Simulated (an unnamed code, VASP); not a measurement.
**Mg2HO2 in VASP and in the unnamed code**

File INCAR:

```
SYSTEM = Mg2HO2
PREC = Accurate
ENCUT = 520
EDIFF = 1E-6
ISMEAR = 0
SIGMA = 0.05
LREAL = .False.
LASPH = .True.
NELM = 120
ALGO = Normal
ISIF = 2
LWAVE = .False.
LCHARG = .False.
LDIPOL = .True.
IDIPOL = 3
DIPOL = 0.5 0.5 0.238
GGA = PE
IVDW = 12
NBANDS = 28
GGA_COMPAT = .False.
NELMDL = -8
```

KPOINTS

```
Automatic mesh
0
Gamma
  6 6 1
  0 0 0
```

POSCAR

```
Mg2HO2
1.0
    6.5890342344      0.0000000000      0.0000000000
   -3.2945171172      5.7062710334      0.0000000000
    0.0000000000      0.0000000000     18.0000000000
Mg O H
4 4 2
Direct
    0.1666666667      0.3333333333      0.2222222222
    0.1666666667      0.8333333333      0.2222222222
    0.6666666667      0.3333333333      0.2222222222
    0.6666666667      0.8333333333      0.2222222222
    0.3333333333      0.1666666667      0.2222222222
    0.3333333333      0.6666666667      0.2222222222
    0.8333333333      0.1666666667      0.2222222222
    0.8333333333      0.6666666667      0.2222222222
    0.8903101970      0.8903075588      0.3005555556
    0.6096898030      0.6096924412      0.3005555556
```

Input for the unnamed code:

```yaml
crystal:
  lattice:
    - [6.5890342344, 0.0, 0.0]
    - [-3.2945171172, 5.7062710334, 0.0]
    - [0.0, 0.0, 18.0]
  atoms:
    - { symbol: Mg, position: [0.1666666667, 0.3333333333, 0.2222222222] }
    - { symbol: Mg, position: [0.1666666667, 0.8333333333, 0.2222222222] }
    - { symbol: Mg, position: [0.6666666667, 0.3333333333, 0.2222222222] }
    - { symbol: Mg, position: [0.6666666667, 0.8333333333, 0.2222222222] }
    - { symbol: O, position: [0.3333333333, 0.1666666667, 0.2222222222] }
    - { symbol: O, position: [0.3333333333, 0.6666666667, 0.2222222222] }
    - { symbol: O, position: [0.8333333333, 0.1666666667, 0.2222222222] }
    - { symbol: O, position: [0.8333333333, 0.6666666667, 0.2222222222] }
    - { symbol: H, position: [0.890310197, 0.8903075588, 0.3005555556] }
    - { symbol: H, position: [0.609689803, 0.6096924412, 0.3005555556] }
basis:
  ecutwfc: 420
kpoints:
  mp_grid: { grid: [6, 6, 1] }
hamiltonian:
  xc: pbe
  pseudopotentials: { kind: paw, paw: { folder: soft_1 } }
  dispersion: d3bj
scf:
  occupations: { method: gaussian, width: 0.05 }
output:
  forces: true
  eigenvalues: true
efield:
  axis: 3
  dipole_correction: true
  ramp_width: 0.04
```

Alike in both runs: task single point; functional PBE; dispersion D3(BJ); k mesh 6 × 6 × 1; occupations gaussian, width 0.05 eV; no spin polarisation.

|  | VASP | unnamed code |
| --- | --- | --- |
| version | VASP 6.6.1 | unnamed code |
| potentials or method | VASP PAW PBE potentials, release 64 (Mg, O, H) | scalar-relativistic, plane waves, PAW |
| plane-wave cutoff (eV) | 520 | 420 |
| valence electrons in the cell | 34 | 66 |

|  | VASP | unnamed code | unnamed code less VASP |
| --- | --- | --- | --- |
| gap on the k mesh at the Fermi level (eV) | 0.80 | 0.80 | +0.002 |
| least direct gap on the mesh (eV) | 0.88 | 0.88 | +0.001 |
| rms of the force components (eV/Å) | 0.519 | 0.519 | -0.0002 |

Atom by atom the forces differ by 0.004 eV/Å (rms over components). VASP's potentials hold 34 valence electrons a cell and the unnamed code's 66, so a difference there can come from the potentials and not from the codes. The unnamed code's warnings: structure snapped to symmetry.

Time and hardware:

- unnamed code: 13 s of wall time on 1 thread of an AMD EPYC 9R45 (Zen 5), started by `dft run input.yaml --threads 1 --pin off --max-ram 3072MiB --backend cpu --events-out ev --progress --plain --runs-dir out`.

Each run was timed once on a shared host, so it is rough. A time includes anything else that the run computed. The unnamed code was a development build. These times show the scale of the cost.
